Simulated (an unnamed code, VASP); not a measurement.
One calculation of Cs, two programs

```
Cs
1.0
     5.42975    0.00000    0.00000
    -2.71488    4.70230    0.00000
     0.00000    0.00000   17.87695
Cs
4
Direct
  0.00000 0.00000 0.00000
  0.00000 0.00000 0.50000
  0.33333 0.66667 0.25000
  0.66667 0.33333 0.75000
```

Alike in both runs: task single point; functional r2SCAN; k mesh 8 × 8 × 2; occupations fermi-dirac, width 0.1 eV; no spin polarisation.

```csv
,VASP,unnamed code
version,VASP 6.6.1,unnamed code
potentials or method,"VASP PAW PBE potentials, release 64 (Cs_sv)","plane waves (500 eV) with PAW, scalar-relativistic"
plane-wave cutoff (eV),520,500
valence electrons in the cell,36,36
```

|  | VASP | unnamed code | unnamed code less VASP |
| --- | --- | --- | --- |
| pressure (GPa) | 0.2 | 0.2 | 0.00 |

VASP's potentials were made for PBE, not for r2SCAN.

Neither program's run includes spin-orbit coupling.

How long it took:

- unnamed code: 49 s of wall time on 1 thread of an Intel Xeon Platinum 8259CL (Skylake/Cascade Lake), started by `dft run input.yaml --threads 1 --pin off --max-ram 3584MiB --backend cpu --events-out ev --progress --plain --runs-dir out`.

Each time is that of a single run on a host shared with other jobs, which can slow it. A time includes anything else that the run computed. The unnamed code was a development build. These times show the scale of the cost.
